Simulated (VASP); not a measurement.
Write the native input for VASP 6.6.1 that does the following.

```
Task                   : single point
Functional             : PBE
Potentials or basis    : VASP PAW PBE potentials, release 64 (Al)
Cutoff                 : 400 eV
k mesh                 : 8 × 8 × 1
Occupations            : fermi-dirac, width 0.1 eV
Spin                   : no spin polarisation
Dipole correction      : no
Further INCAR settings : ALGO = Normal; EDIFF = 1e-06; NBANDS = 12; NELMDL = -8
```

The structure of Al lies in POSCAR:

```
Al
1.0
    2.8567110000      0.0000000000      0.0000000000
   -1.4283560000      2.4739850000      0.0000000000
    0.0000000000      0.0000000000     18.6649900000
Al
3
Direct
    0.0000000000      0.0000000000      0.3750340000
    0.3333330000      0.6666670000      0.5000000000
    0.6666670000      0.3333330000      0.6249660000
```

One way to write it, as run:

INCAR

```
PREC     = Accurate       # precision mode
ENCUT    = 400            # plane-wave cutoff, eV
EDIFF    = 1E-6           # SCF threshold, eV
ISMEAR   = -1             # smearing method
SIGMA    = 0.1            # smearing width, eV
LREAL    = False          # projectors in reciprocal space
LASPH    = True           # aspherical terms in the spheres
NELM     = 120            # most SCF steps
ALGO     = Normal         # electronic algorithm
ISIF     = 2              # what is computed and relaxed
LWAVE    = False          # write WAVECAR
LCHARG   = True           # write CHGCAR
GGA      = PE             # functional
LELF     = True           # ELF
LVHAR    = True         
NBANDS   = 12             # bands
GGA_COMPAT= False        
NELMDL   = -8
```

KPOINTS

```
regular mesh
0
Gamma
  8 8 1
```

Potentials or basis: VASP PAW PBE potentials, release 64 (Al).

Command:

```console
$ cat potpaw_PBE.64/Al/POTCAR > POTCAR
$ mpirun -np 1 vasp_std > vasp.out
```

It gave:

- Largest force: 0.085 eV/Å

Wall time 16 s on 1 thread of AMD EPYC 9R45 96-Core Processor (Zen 5), with other jobs on the host, peak memory 0.16 GiB.
